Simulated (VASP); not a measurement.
# Fe2Co (Fd-3m) in VASP: further runs

Fe2Co is run at these levels: PBE; tasks: single point, relaxation of cell and atoms.

Program: VASP 6.6.1. These are calculated values, not measurements. Logs are shortened: lines on timing, memory, paths and dates and some standing lists are left out, and cuts for length are marked.

## Step 1: The cell of the first run

The structure is cubic, space group Fd-3m (No. 227). The conventional cell has a = 9.532 Å, b = 9.532 Å, c = 9.532 Å, α = 90.00°, β = 90.00°, γ = 90.00°. Fe (site symmetry -3m) has 2 Co at 2.06 Å within 2.7 Å. Co (site symmetry -43m) has 4 Fe at 2.06 Å within 2.7 Å.

## Step 2: Single point, PBE

INCAR reads:

```
SYSTEM = Fe2Co
  PREC = Accurate
  ENCUT = 520
  EDIFF = 1E-6
  ISMEAR = 0
  SIGMA = 0.1
  LREAL = .FALSE.
  LASPH = .TRUE.
  NELM = 80
  ALGO = Fast
  ISIF = 2
  LWAVE = .FALSE.
  LCHARG = .FALSE.
  GGA = PE
  NBANDS = 34
```

KPOINTS reads:

```
Automatic mesh
0
G
  8 8 8
  0 0 0
```

POSCAR reads:

```
Fe2Co
1.0
    0.0000000000      4.7659455468      4.7659455468
    4.7659455468      0.0000000000      4.7659455468
    4.7659455468      4.7659455468      0.0000000000
Fe Co
4 2
Direct
    0.1250000000      0.1250000000      0.1250000000
    0.6250000000      0.1250000000      0.1250000000
    0.1250000000      0.1250000000      0.6250000000
    0.1250000000      0.6250000000      0.1250000000
    0.0000000000      0.0000000000      0.0000000000
    0.2500000000      0.2500000000      0.2500000000
```

Potentials or basis: VASP PAW PBE potentials, release 64 (Fe, Co).

The run is started by

```sh
> cat potpaw_PBE.64/Fe/POTCAR potpaw_PBE.64/Co/POTCAR > POTCAR
> mpirun -np 1 vasp_std > vasp.out
```

OUTCAR:

```text
SYSTEM = Fe2Co
   PREC = Accurate
   ENCUT = 520
   EDIFF = 1E-6
   ISMEAR = 0
   LREAL = .FALSE.
   LASPH = .TRUE.
   NELM = 80
   ISIF = 2
   GGA = PE

 ion  position               nearest neighbor table
   1  0.125  0.125  0.125-   5 2.06   6 2.06
   2  0.625  0.125  0.125-   5 2.06   6 2.06
   3  0.125  0.125  0.625-   5 2.06   6 2.06
   4  0.125  0.625  0.125-   5 2.06   6 2.06
   5  0.000  0.000  0.000-   1 2.06   2 2.06   3 2.06   4 2.06
   6  0.250  0.250  0.250-   1 2.06   2 2.06   3 2.06   4 2.06

  LATTYP: Found a face centered cubic cell.
 ALAT       =     9.5318910936

  Lattice vectors:

 A1 = (   0.0000000000,   4.7659455468,   4.7659455468)
 A2 = (   4.7659455468,   0.0000000000,   4.7659455468)
 A3 = (   4.7659455468,   4.7659455468,   0.0000000000)

Analysis of symmetry for initial positions (statically):
=====================================================================
 Subroutine PRICEL returns:
 Original cell was already a primitive cell.

 Routine SETGRP: Setting up the symmetry group for a
 face centered cubic supercell.

 Subroutine GETGRP returns: Found 48 space group operations
 (whereof 24 operations were pure point group operations)
 out of a pool of 48 trial point group operations.

The static configuration has the point symmetry T_d .
 The point group associated with its full space group is O_h .

Analysis of symmetry for dynamics (positions and initial velocities):
=====================================================================
 Subroutine PRICEL returns:
 Original cell was already a primitive cell.

 Routine SETGRP: Setting up the symmetry group for a
 face centered cubic supercell.

 Subroutine GETGRP returns: Found 48 space group operations
 (whereof 24 operations were pure point group operations)
 out of a pool of 48 trial point group operations.

The dynamic configuration has the point symmetry T_d .
 The point group associated with its full space group is O_h .

 Subroutine INISYM returns: Found 48 space group operations
 (whereof 24 operations are pure point group operations),
 and found     1 'primitive' translations

----------------------------------------------------------------------------------------

                                     Primitive cell

  volume of cell :     216.5096

  direct lattice vectors                    reciprocal lattice vectors
     0.000000000  4.765945547  4.765945547    -0.104910976  0.104910976  0.104910976
     4.765945547  0.000000000  4.765945547     0.104910976 -0.104910976  0.104910976
     4.765945547  4.765945547  0.000000000     0.104910976  0.104910976 -0.104910976

  length of vectors
     6.740064830  6.740064830  6.740064830     0.181711141  0.181711141  0.181711141

  position of ions in fractional coordinates (direct lattice)
     0.125000000  0.125000000  0.125000000
     0.625000000  0.125000000  0.125000000
     0.125000000  0.125000000  0.625000000
     0.125000000  0.625000000  0.125000000
     0.000000000  0.000000000  0.000000000
     0.250000000  0.250000000  0.250000000

  ion indices of the primitive-cell ions
   primitive index   ion index
                 1           1
                 2           2
                 3           3
                 4           4
                 5           5
                 6           6

----------------------------------------------------------------------------------------

 KPOINTS: Automatic mesh

Automatic generation of k-mesh.
 Grid dimensions read from file:
 generate k-points for:    8    8    8

 Generating k-lattice:

  Cartesian coordinates                     Fractional coordinates (reciprocal lattice)
    -0.013113872  0.013113872  0.013113872     0.125000000  0.000000000  0.000000000
     0.013113872 -0.013113872  0.013113872     0.000000000  0.125000000  0.000000000
     0.013113872  0.013113872 -0.013113872     0.000000000  0.000000000  0.125000000

  Length of vectors
     0.022713893  0.022713893  0.022713893

  Shift w.r.t. Gamma in fractional coordinates (k-lattice)
     0.000000000  0.000000000  0.000000000

 Subroutine IBZKPT returns following result:
 ===========================================

 Found     29 irreducible k-points:

 Following reciprocal coordinates:
            Coordinates               Weight
  0.000000  0.000000  0.000000      1.000000
  0.125000  0.000000  0.000000      8.000000
  0.250000  0.000000  0.000000      8.000000
  0.375000  0.000000  0.000000      8.000000
  0.500000  0.000000  0.000000      4.000000
  0.125000  0.125000  0.000000      6.000000
[... 16 lines left out ...]
  0.500000  0.250000  0.125000     48.000000
 -0.375000  0.250000  0.125000     24.000000
 [... further k-points ...]
   k-points           NKPTS =     29   k-points in BZ     NKDIM =     29   number of bands    NBANDS=     34
   number of dos      NEDOS =    301   number of ions     NIONS =      6
   total plane-waves  NPLWV = 125000
   dimension x,y,z NGX =    50 NGY =   50 NGZ =   50
   dimension x,y,z NGXF=   100 NGYF=  100 NGZF=  100
   ions per type =               4   2
   NGX,Y,Z   is equivalent  to a cutoff of  12.33, 12.33, 12.33 a.u.
   NGXF,Y,Z  is equivalent  to a cutoff of  24.67, 24.67, 24.67 a.u.
 SYSTEM =  Fe2Co
   PREC   = accura    normal or accurate (medium, high low for compatibility)
   ISTART =      0    job   : 0-new  1-cont  2-samecut
   ICHARG =      2    charge: 1-file 2-atom 10-const
   ISPIN  =      1    spin polarized calculation?
   LNONCOLLINEAR =      F non collinear calculations
   LSORBIT =      F    spin-orbit coupling
   LASPH  =      T    aspherical Exc in radial PAW
   ENCUT  =  520.0 eV  38.22 Ry    6.18 a.u.  12.53 12.53 12.53*2*pi/ulx,y,z
   NELM   =     80;   NELMIN=  2; NELMDL= -5     # of ELM steps
   EDIFF  = 0.1E-05   stopping-criterion for ELM
   LREAL  =      F    real-space projection
   EDIFFG = 0.1E-04   stopping-criterion for IOM
   NSW    =      0    number of steps for IOM
   IBRION =     -1    ionic relax: 0-MD 1-quasi-New 2-CG
   NFREE  =      0    steps in history (QN), initial steepest desc. (CG)
   ISIF   =      2    stress and relaxation
   ISYM   =      2    0-nonsym 1-usesym 2-fastsym
   POTIM  = 0.5000    time-step for ionic-motion
   TEBEG  =    0.0;   TEEND  =   0.0 temperature during run
   PSTRESS=    0.0 pullay stress
   NELECT =      50.0000    total number of electrons
   NUPDOWN=      -1.0000    fix difference up-down
   EMIN   =  10.00;   EMAX   =-10.00  energy-range for DOS
   EFERMI =   0.00;   METHOD = LEGACY
   ISMEAR =     0;   SIGMA  =   0.10  broadening in eV -4-tet -1-fermi 0-gaus
   EFERMI_NEDOS =   21; number of points for ismear=-14 and -15
   IALGO  =     68    algorithm
   IMIX   =      4    mixing-type and parameters
     AMIX     =   0.40;   BMIX     =  1.00
     AMIX_MAG =   1.60;   BMIX_MAG =  1.00
  volume/ion in A,a.u.               =      36.08       243.51
  Fermi-wavevector in a.u.,A,eV,Ry     =   1.004398  1.898037 13.725761  1.008815
  Thomas-Fermi vector in A             =   2.137011
   LORBIT       =      0    0 simple, 1 ext, 2 COOP (PROOUT), +10 PAW based schemes
   GGA     = PE    functional components
   LHFCALC =     F    Hartree Fock is set to
   AEXX    =    0.0000 exact exchange contribution
   IVDW    =     0    specifies the selected vdW correction
   LEPSILON=     F    determine dielectric tensor
   LRPA    =     F    only Hartree local field effects (RPA)
 non-spin polarized calculation
 RMM-DIIS sequential band-by-band and
 Gauss-broadening in eV      SIGMA  =   0.10
  energy-cutoff  :      520.00
  volume of cell :      216.51
 maximum number of plane-waves:      5874
   NGX = 25   NGY = 25   NGZ = 25

 number of electron      49.9999988 magnetization

 Free energy of the ion-electron system (eV)
  ---------------------------------------------------
  ext. energy  EPLUGINS =         0.00000000
  ---------------------------------------------------
  free energy    TOTEN  =       -27.79471461 eV

  energy without entropy =      -27.58370988  energy(sigma->0) =      -27.68921225

 E-fermi :  -0.8831     XC(G=0):  -6.5918

 val. band max:       -0.8864866967   @ k =   0.3750   0.1250   0.0000
 cond. band min:      -0.8821748171   @ k =  -0.3750   0.2500   0.0000
 fundamental gap:      0.0043118796
 Fermi energy:        -0.8831330703

 k-point     1 :       0.0000    0.0000    0.0000
  band No.  band energies     occupation
      1      -5.5518      2.00000
      2      -4.4078      2.00000
      3      -4.4078      2.00000
      4      -4.4078      2.00000
      5      -4.2218      2.00000
      6      -4.2218      2.00000
[... 26 lines left out ...]
     33       1.0468      0.00000
     34       1.0468      0.00000

 k-point     2 :       0.1250    0.0000    0.0000
  band No.  band energies     occupation
      1      -5.5046      2.00000
      2      -4.4019      2.00000
      3      -4.3999      2.00000
      4      -4.3999      2.00000
      5      -4.2020      2.00000
      6      -4.2020      2.00000
[... 26 lines left out ...]
     33       0.6660      0.00000
     34       1.0469      0.00000

 k-point     3 :       0.2500    0.0000    0.0000
  band No.  band energies     occupation
      1      -5.3758      2.00000
      2      -4.3915      2.00000
      3      -4.3825      2.00000
      4      -4.3825      2.00000
      5      -4.1421      2.00000
      6      -4.1421      2.00000
[... 26 lines left out ...]
     33       0.2161      0.00000
     34       1.0558      0.00000
[... 704 lines left out ...]
 k-point    23 :       0.5000    0.2500    0.1250
  band No.  band energies     occupation
      1      -5.0995      2.00000
      2      -4.4688      2.00000
      3      -4.3365      2.00000
      4      -4.3249      2.00000
      5      -4.0356      2.00000
      6      -3.9804      2.00000
[... 26 lines left out ...]
     33       0.1892      0.00000
     34       0.6230      0.00000

 k-point    24 :      -0.3750    0.2500    0.1250
  band No.  band energies     occupation
      1      -5.0100      2.00000
      2      -4.5072      2.00000
      3      -4.3293      2.00000
      4      -4.3166      2.00000
      5      -3.9568      2.00000
      6      -3.9541      2.00000
[... 26 lines left out ...]
     33       0.1483      0.00000
     34       0.6728      0.00000

 [... further k-points ...]

------------------------ aborting loop because EDIFF is reached ----------------------------------------

  FORCE on cell =-STRESS in cart. coord.  units (eV):
  Direction    XX          YY          ZZ          XY          YZ          ZX
  --------------------------------------------------------------------------------------
  -------------------------------------------------------------------------------------
  Total       -0.3761247     -0.3761247     -0.3761247      0.0000000      0.0000000      0.0000000
  in kB       -2.7833335     -2.7833335     -2.7833335      0.0000000      0.0000000      0.0000000
  external PRESSURE =      -2.7833335 kB  Pullay stress =       0.0000000 kB

 VOLUME and BASIS-vectors are now :
 -----------------------------------------------------------------------------
  energy-cutoff  :      520.00
  volume of cell :      216.51
      direct lattice vectors                 reciprocal lattice vectors
     0.000000000  4.765945547  4.765945547    -0.104910976  0.104910976  0.104910976
     4.765945547  0.000000000  4.765945547     0.104910976 -0.104910976  0.104910976
     4.765945547  4.765945547  0.000000000     0.104910976  0.104910976 -0.104910976

 POSITION                                       TOTAL-FORCE (eV/Angst)
 -----------------------------------------------------------------------------------
      1.19149      1.19149      1.19149        -0.000000      0.000000     -0.000000
      1.19149      3.57446      3.57446         0.000000      0.000000     -0.000000
      3.57446      3.57446      1.19149         0.000000      0.000000     -0.000000
      3.57446      1.19149      3.57446        -0.000000      0.000000     -0.000000
      0.00000      0.00000      0.00000        -0.000000     -0.000000      0.000000
      2.38297      2.38297      2.38297         0.000000      0.000000     -0.000000
 -----------------------------------------------------------------------------------
    total drift:                                0.000000      0.000000      0.000000

  FREE ENERGIE OF THE ION-ELECTRON SYSTEM (eV)
  ---------------------------------------------------
  free  energy   TOTEN  =       -27.7947146144 eV

  energy  without entropy=      -27.5837098777  energy(sigma->0) =      -27.68921225
```

Run time: 3.9 min. Hardware: 1 thread of Oxide Virtual Turin-like, shared host; peak memory 0.43 GiB.

Results:

| Quantity | Value |
| --- | --- |
| Free energy | -27.7947 eV |
| Pressure | -0.3 GPa |
| Band gap on the k mesh | zero (bands 25 and 26 overlap by 0.14 eV) |

Caveat: the run has no spin polarisation. Spin polarisation is off, so any magnetic state and its effect on volume and gap are missing.

## Step 3: Relaxation of cell and atoms, PBE

INCAR reads:

```
SYSTEM = Fe2Co
ALGO = Fast
EDIFF = 1E-6
EDIFFG = -0.01
ENCUT = 600
GGA = PE
IBRION = 2
ISIF = 3
ISMEAR = 0
LASPH = .True.
LCHARG = .False.
LREAL = .False.
LWAVE = .False.
NELM = 80
NSW = 100
PREC = Accurate
SIGMA = 0.1
```

KPOINTS reads:

```
k-points
0
Gamma
  8 8 8
  0 0 0
```

Changes to POSCAR since step 2:

```diff
@@ -2,5 +2,5 @@
 1.0
-    0.0000000000      4.7659455468      4.7659455468
-    4.7659455468      0.0000000000      4.7659455468
-    4.7659455468      4.7659455468      0.0000000000
+    0.0000000000      4.7633590464      4.7633590464
+    4.7633590464      0.0000000000      4.7633590464
+    4.7633590464      4.7633590464      0.0000000000
 Fe Co
```

Potentials or basis: VASP PAW PBE potentials, release 64 (Fe, Co).

The run is started by

```sh
> cat potpaw_PBE.64/Fe/POTCAR potpaw_PBE.64/Co/POTCAR > POTCAR
> mpirun -np 1 vasp_std > vasp.out
```

It took 14 min on 1 thread of Oxide Virtual Turin-like, shared host; peak memory 0.53 GiB.

Results (log left out):

```
Free energy                           : -27.7949 eV
Relaxed volume                        : 35.82 Å³/atom
Relaxed cell                          : a = 6.724 Å, b = 6.724 Å, c = 6.724 Å, α = 60.00°, β = 60.00°, γ = 60.00°
Space group after relaxing (to 0.1 Å) : Fd-3m (No. 227)
Energy gained by relaxing             : 0.2 meV/atom
Ionic steps                           : 3
Pressure after relaxing               : 0.0 GPa
Band gap on the k mesh                : zero (bands 25 and 26 overlap by 0.14 eV)
```

Step by step:
```csv
step,energy change (eV),largest force (eV/Å),pressure (GPa),volume (Å³)
1,0.0000,0.0000,-0.24,216.16
2,-0.0011,0.0000,0.32,214.51
3,-0.0011,0.0000,-0.01,214.95
```

Final structure:
```xyz
6
Lattice="0.0000 4.7545 4.7545 4.7545 0.0000 4.7545 4.7545 4.7545 0.0000" Properties=species:S:1:pos:R:3 pbc="T T T"
Fe    1.1886    1.1886    1.1886
Fe    1.1886    3.5658    3.5658
Fe    3.5658    3.5658    1.1886
Fe    3.5658    1.1886    3.5658
Co    0.0000    0.0000    0.0000
Co    2.3772    2.3772    2.3772
```

Levels at points of the mesh, in eV from the Fermi level:
```
           k point  band 23  band 24  band 25  band 26  band 27  band 28  band 29  band 30
(0.00, 0.00, 0.00)    -0.07    -0.07     0.09     0.09     0.09     0.66     0.66     0.66
(0.50, 0.00, 0.00)    -0.09    -0.06    -0.06     0.04     0.06     0.08     0.57     0.57
(0.50, 0.50, 0.00)    -0.07    -0.07    -0.06    -0.06     0.12     0.12     0.44     0.44
```

Caveat: the run has no spin polarisation. Spin polarisation is off, so any magnetic state and its effect on volume and gap are missing.
